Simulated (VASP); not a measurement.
# BeTe in VASP: a series of runs, part 2 of 2

VASP 6.6.1. Earlier steps stand in the parts before.

## 5. Single point, HSE06 (uniaxial y strain +3.7%)

The input, POSCAR:

```
BeTe
1.0
    0.0000000000      2.9341305093      2.8286228760
    2.8286228760      0.0000000000      2.8286228760
    2.8286228760      2.9341305093      0.0000000000
Be Te
1 1
Direct
    0.0000000000      0.0000000000      0.0000000000
    0.2500000000      0.2500000000      0.2500000000
```

The input, INCAR.step1:

```
PREC = Accurate
ENCUT = 520
EDIFF = 1E-5
ISMEAR = 0
SIGMA = 0.01
LREAL = F
LASPH = T
NELM = 100
ALGO = Normal
ISIF = 2
LWAVE = T
GGA = PE
NBANDS = 11
```

The input, INCAR.step2:

```
PREC = Accurate
ENCUT = 520
EDIFF = 1E-6
ISMEAR = 0
SIGMA = 0.01
LREAL = F
LASPH = T
NELM = 100
ALGO = Normal
ISIF = 2
LWAVE = F
LCHARG = T
GGA = PE
LHFCALC = T
HFSCREEN = 0.2079
PRECFOCK = Normal
LELF = T
LVHAR = T
ISTART = 1
NBANDS = 11
```

The input, KPOINTS:

```
Automatic mesh
0
Gamma
  6 6 6
```

Potentials or basis: VASP PAW PBE potentials, release 64 (Be, Te).

Run with:

```bash
$ cat potpaw_PBE.64/Be/POTCAR potpaw_PBE.64/Te/POTCAR > POTCAR
$ cp INCAR.step1 INCAR
$ mpirun -np 1 vasp_std > vasp.out
$ cp INCAR.step2 INCAR
$ mpirun -np 1 vasp_std > vasp.out
```

OUTCAR:

```text
PREC = Accurate
   ENCUT = 520
   EDIFF = 1E-6
   ISMEAR = 0
   LREAL = F
   LASPH = T
   NELM = 100
   ISIF = 2
   GGA = PE
   LHFCALC = T
   HFSCREEN = 0.2079
   PRECFOCK = Normal
   ISTART = 1

 ion  position               nearest neighbor table
   1  0.000  0.000  0.000-   2 2.48   2 2.48   2 2.48   2 2.48
   2  0.250  0.250  0.250-   1 2.48   1 2.48   1 2.48   1 2.48

  LATTYP: Found a body centered tetragonal cell.
 ALAT       =     4.0002768341
 C/A-ratio  =     1.4669637283

  Lattice vectors:

 A1 = (   0.0000000000,  -2.9341305093,   2.8286228760)
 A2 = (   0.0000000000,  -2.9341305093,  -2.8286228760)
 A3 = (   2.8286228760,   2.9341305093,   0.0000000000)

Analysis of symmetry for initial positions (statically):
=====================================================================
 Subroutine PRICEL returns:
 Original cell was already a primitive cell.

 Routine SETGRP: Setting up the symmetry group for a
 body centered tetragonal supercell.

 Subroutine GETGRP returns: Found  8 space group operations
 (whereof  8 operations were pure point group operations)
 out of a pool of 16 trial point group operations.

The static configuration has the point symmetry D_2d.

Analysis of symmetry for dynamics (positions and initial velocities):
=====================================================================
 Subroutine PRICEL returns:
 Original cell was already a primitive cell.

 Routine SETGRP: Setting up the symmetry group for a
 body centered tetragonal supercell.

 Subroutine GETGRP returns: Found  8 space group operations
 (whereof  8 operations were pure point group operations)
 out of a pool of 16 trial point group operations.

The dynamic configuration has the point symmetry D_2d.

 Subroutine INISYM returns: Found  8 space group operations
 (whereof  8 operations are pure point group operations),
 and found     1 'primitive' translations

----------------------------------------------------------------------------------------

                                     Primitive cell

  volume of cell :      46.9526

  direct lattice vectors                    reciprocal lattice vectors
     0.000000000  2.934130509  2.828622876    -0.176764462  0.170408235  0.176764462
     2.828622876  0.000000000  2.828622876     0.176764462 -0.170408235  0.176764462
     2.828622876  2.934130509  0.000000000     0.176764462  0.170408235 -0.176764462

  length of vectors
     4.075564896  4.000276834  4.075564896     0.302539776  0.302539776  0.302539776

  position of ions in fractional coordinates (direct lattice)
     0.000000000  0.000000000  0.000000000
     0.250000000  0.250000000  0.250000000

  ion indices of the primitive-cell ions
   primitive index   ion index
                 1           1
                 2           2

----------------------------------------------------------------------------------------

 KPOINTS: Automatic mesh

Automatic generation of k-mesh.
 Grid dimensions read from file:
 generate k-points for:    6    6    6

 Generating k-lattice:
[... 41 lines left out ...]
  0.333333 -0.333333  0.166667     16.000000
  0.500000 -0.333333  0.166667      4.000000
 [... further k-points ...]
   k-points           NKPTS =     30   k-points in BZ     NKDIM =    216   number of bands    NBANDS=     11
   number of dos      NEDOS =    301   number of ions     NIONS =      2
   total plane-waves  NPLWV =  27000
   dimension x,y,z NGX =    30 NGY =   30 NGZ =   30
   dimension x,y,z NGXF=    60 NGYF=   60 NGZF=   60
   ions per type =               1   1
   NGX,Y,Z   is equivalent  to a cutoff of  12.24, 12.47, 12.24 a.u.
   NGXF,Y,Z  is equivalent  to a cutoff of  24.47, 24.94, 24.47 a.u.
 SYSTEM =  unknown system
   PREC   = accura    normal or accurate (medium, high low for compatibility)
   ISTART =      1    job   : 0-new  1-cont  2-samecut
   ICHARG =      0    charge: 1-file 2-atom 10-const
   ISPIN  =      1    spin polarized calculation?
   LNONCOLLINEAR =      F non collinear calculations
   LSORBIT =      F    spin-orbit coupling
   LASPH  =      T    aspherical Exc in radial PAW
   ENCUT  =  520.0 eV  38.22 Ry    6.18 a.u.   7.58  7.44  7.58*2*pi/ulx,y,z
   NELM   =    100;   NELMIN=  2; NELMDL=  0     # of ELM steps
   EDIFF  = 0.1E-05   stopping-criterion for ELM
   LREAL  =      F    real-space projection
   EDIFFG = 0.1E-04   stopping-criterion for IOM
   NSW    =      0    number of steps for IOM
   IBRION =     -1    ionic relax: 0-MD 1-quasi-New 2-CG
   NFREE  =      0    steps in history (QN), initial steepest desc. (CG)
   ISIF   =      2    stress and relaxation
   ISYM   =      3    0-nonsym 1-usesym 2-fastsym
   POTIM  = 0.5000    time-step for ionic-motion
   TEBEG  =    0.0;   TEEND  =   0.0 temperature during run
   PSTRESS=    0.0 pullay stress
   NELECT =       8.0000    total number of electrons
   NUPDOWN=      -1.0000    fix difference up-down
   EMIN   =  10.00;   EMAX   =-10.00  energy-range for DOS
   EFERMI =   0.00;   METHOD = LEGACY
   ISMEAR =     0;   SIGMA  =   0.01  broadening in eV -4-tet -1-fermi 0-gaus
   EFERMI_NEDOS =   21; number of points for ismear=-14 and -15
   IALGO  =     38    algorithm
   IMIX   =      1    mixing-type and parameters
     AMIX     =   0.40;   BMIX     =  1.00
     AMIX_MAG =   1.60;   BMIX_MAG =  1.00
  volume/ion in A,a.u.               =      23.48       158.43
  Fermi-wavevector in a.u.,A,eV,Ry     =   0.907580  1.715078 11.207142  0.823702
  Thomas-Fermi vector in A             =   2.031404
   LORBIT       =      0    0 simple, 1 ext, 2 COOP (PROOUT), +10 PAW based schemes
   GGA     = PE    functional components
   LHFCALC =     T    Hartree Fock is set to
   PRECFOCK=normal    Normal, Fast or Accurate (Low or Medium for compatibility)
   ENCUT4O =  -1.0   cutoff for four orbital integrals eV
   NKREDX  =     1    reduce k-point grid by
   NKREDY  =     1    reduce k-point grid by
   NKREDZ  =     1    reduce k-point grid by
   AEXX    =    0.2500 exact exchange contribution
   HFSCREEN=    0.2079 screening length (either q_TF or 0.3 A-1)
   HFSCREENC=   0.2079 screening length for correlation (either q_TF or 0.3 A-1)
   ENCUTFOCK=  -1.0 apply spherical cutoff to Coloumb kernel
   IVDW    =     0    specifies the selected vdW correction
   LEPSILON=     F    determine dielectric tensor
   LRPA    =     F    only Hartree local field effects (RPA)
 non-spin polarized calculation
 Gauss-broadening in eV      SIGMA  =   0.01
  energy-cutoff  :      520.00
  volume of cell :       46.95
 maximum number of plane-waves:      1291
  NGX = 24; NGY = 24; NGZ = 24

 number of electron       8.0000000 magnetization

 Free energy of the ion-electron system (eV)
  ---------------------------------------------------
  ext. energy  EPLUGINS =         0.00000000
  ---------------------------------------------------
  free energy    TOTEN  =        -8.72182132 eV

  energy without entropy =       -8.72182132  energy(sigma->0) =       -8.72182132

 E-fermi :   4.2117     XC(G=0):  -7.4099

 val. band max:        4.1397843517   @ k =   0.0000   0.0000   0.0000
 cond. band min:       6.7559591570   @ k =   0.5000   0.5000   0.0000
 fundamental gap:      2.6161748053
 Fermi energy:         4.2116683027

 k-point     1 :       0.0000    0.0000    0.0000
  band No.  band energies     occupation
      1      -9.0317      2.00000
      2       3.9289      2.00000
      3       4.1398      2.00000
      4       4.1398      2.00000
      5       8.2830      0.00000
      6       8.5658      0.00000
      7       8.5658      0.00000
      8       8.6378      0.00000
      9      13.3428      0.00000
     10      14.8471      0.00000
     11      15.6134      0.00000
[... 309 lines left out ...]
 k-point    24 :       0.5000   -0.3333    0.1667
  band No.  band energies     occupation
      1      -7.1020      2.00000
      2      -0.9007      2.00000
      3       0.5874      2.00000
      4       0.9134      2.00000
      5       8.5206      0.00000
      6       9.1244      0.00000
      7      12.6296      0.00000
      8      12.9284      0.00000
      9      15.7782      0.00000
     10      16.4789      0.00000
     11      17.6353      0.00000

 [... further k-points ...]
[... 5 lines left out ...]
  --------------------------------------------------------------------------------------
  -------------------------------------------------------------------------------------
  Total       -0.6147256     -1.3274617     -0.6147256      0.0000000      0.0000000      0.0000000
  in kB      -20.9764684    -45.2973782    -20.9764684      0.0000000      0.0000000      0.0000000
  external PRESSURE =     -29.0834383 kB  Pullay stress =       0.0000000 kB

 VOLUME and BASIS-vectors are now :
 -----------------------------------------------------------------------------
  energy-cutoff  :      520.00
  volume of cell :       46.95
      direct lattice vectors                 reciprocal lattice vectors
     0.000000000  2.934130509  2.828622876    -0.176764462  0.170408235  0.176764462
     2.828622876  0.000000000  2.828622876     0.176764462 -0.170408235  0.176764462
     2.828622876  2.934130509  0.000000000     0.176764462  0.170408235 -0.176764462

 POSITION                                       TOTAL-FORCE (eV/Angst)
 -----------------------------------------------------------------------------------
      0.00000      0.00000      0.00000         0.000000      0.000000      0.000000
      1.41431      1.46707      1.41431         0.000000      0.000000      0.000000
 -----------------------------------------------------------------------------------
    total drift:                                0.000000      0.000001      0.000000

  FREE ENERGIE OF THE ION-ELECTRON SYSTEM (eV)
  ---------------------------------------------------
  free  energy   TOTEN  =        -8.7218213210 eV

  energy  without entropy=       -8.7218213210  energy(sigma->0) =       -8.72182132
```

OUTCAR.step1:

```text
PREC = Accurate
   ENCUT = 520
   EDIFF = 1E-5
   ISMEAR = 0
   LREAL = F
   LASPH = T
[... 557 lines left out ...]
 -----------------------------------------------------------------------------------
      0.00000      0.00000      0.00000         0.000000     -0.000000     -0.000000
      1.41431      1.46707      1.41431         0.000000      0.000000      0.000000
 -----------------------------------------------------------------------------------
    total drift:                                0.000000      0.000000      0.000000

  FREE ENERGIE OF THE ION-ELECTRON SYSTEM (eV)
  ---------------------------------------------------
  free  energy   TOTEN  =        -7.6038367810 eV

  energy  without entropy=       -7.6038367810  energy(sigma->0) =       -7.60383678
```

OSZICAR.step1:

```text
N       E                     dE             d eps       ncg     rms          rms(c)
DAV:   1     0.186293968945E+02    0.18629E+02   -0.31663E+03   660   0.574E+02
DAV:   2    -0.661590838224E+01   -0.25245E+02   -0.24376E+02   884   0.887E+01
DAV:   3    -0.768867846974E+01   -0.10728E+01   -0.10714E+01   853   0.196E+01
DAV:   4    -0.770046450104E+01   -0.11786E-01   -0.11785E-01   811   0.231E+00
DAV:   5    -0.770071749664E+01   -0.25300E-03   -0.25299E-03   805   0.317E-01    0.382E+00
DAV:   6    -0.762619605720E+01    0.74521E-01   -0.81832E-02   750   0.114E+00    0.231E+00
DAV:   7    -0.760273942246E+01    0.23457E-01   -0.81708E-02   765   0.125E+00    0.388E-01
DAV:   8    -0.760353001363E+01   -0.79059E-03   -0.51329E-03   744   0.405E-01    0.663E-02
DAV:   9    -0.760377470196E+01   -0.24469E-03   -0.29413E-04   796   0.101E-01    0.251E-02
DAV:  10    -0.760383318556E+01   -0.58484E-04   -0.70395E-05   761   0.427E-02    0.130E-02
DAV:  11    -0.760383678100E+01   -0.35954E-05   -0.33137E-06   787   0.108E-02
   1 F= -.76038368E+01 E0= -.76038368E+01  d E =-.118388E-66
```

Wall time 38 min (1 thread of Intel Xeon 8259CL, shared host); peak memory 0.31 GiB.

What came out:

```yaml
Free_energy: -8.7218 eV
Pressure: -2.9 GPa
Band_gap_on_the_k_mesh: 2.62 eV (least direct gap 4.14 eV)
```

Stress tensor (GPa, compression positive):
```
-2.10  0.00  0.00
 0.00 -4.53  0.00
 0.00  0.00 -2.10
```

Caveat: the cell differs from its parent crystal (uniaxial y strain +3.7%); the PAW data sets were made with another functional, which shifts forces and pressure a little; spin-orbit coupling is left out, which moves the levels of the heavy elements. A k mesh can miss the band edges.

## 6. Summary

| level | cell | k mesh | grid for exact exchange (PRECFOCK) | share of exact exchange | screening parameter | gap on the mesh (eV) | pressure (GPa) |
| --- | --- | --- | --- | --- | --- | --- | --- |
| r2SCAN | a = 4.061, b = 4.061, c = 4.120 Å, angles 59.5, 59.5, 61.0°, 2 atoms, atomic positions A | 8 × 8 × 8 | - | - | - | 2.28 | -3.0 |
| r2SCAN | a = 4.001, b = 4.001, c = 3.940 Å, angles 60.5, 60.5, 61.0°, 2 atoms, atomic positions B | 8 × 8 × 8 | - | - | - | 2.18 | 0.2 |
| HSE06 | a = 4.000 Å, angles 60.0°, 2 atoms, atomic positions A | 6 × 6 × 6 | Normal | 0.25 | 0.2079 1/Å | 2.67 | -0.9 |
| HSE06 | a = 4.076, b = 4.000 Å, angles 60.6, 58.8, 60.6°, 2 atoms, atomic positions A | 6 × 6 × 6 | Normal | 0.25 | 0.2079 1/Å | 2.62 | -2.9 |

Alike in all rows: task single point; potentials or basis VASP PAW PBE potentials, release 64 (Be, Te); no spin polarisation; cutoff (eV) 520; smearing gaussian 0.01 eV.

Caveats: the PAW data sets were made with another functional, which shifts forces and pressure a little; spin-orbit coupling is left out, which moves the levels of the heavy elements; the cell stands under tension (at least some runs).

Total energies depend on the potentials used, so only differences within one code and one set of settings carry meaning.
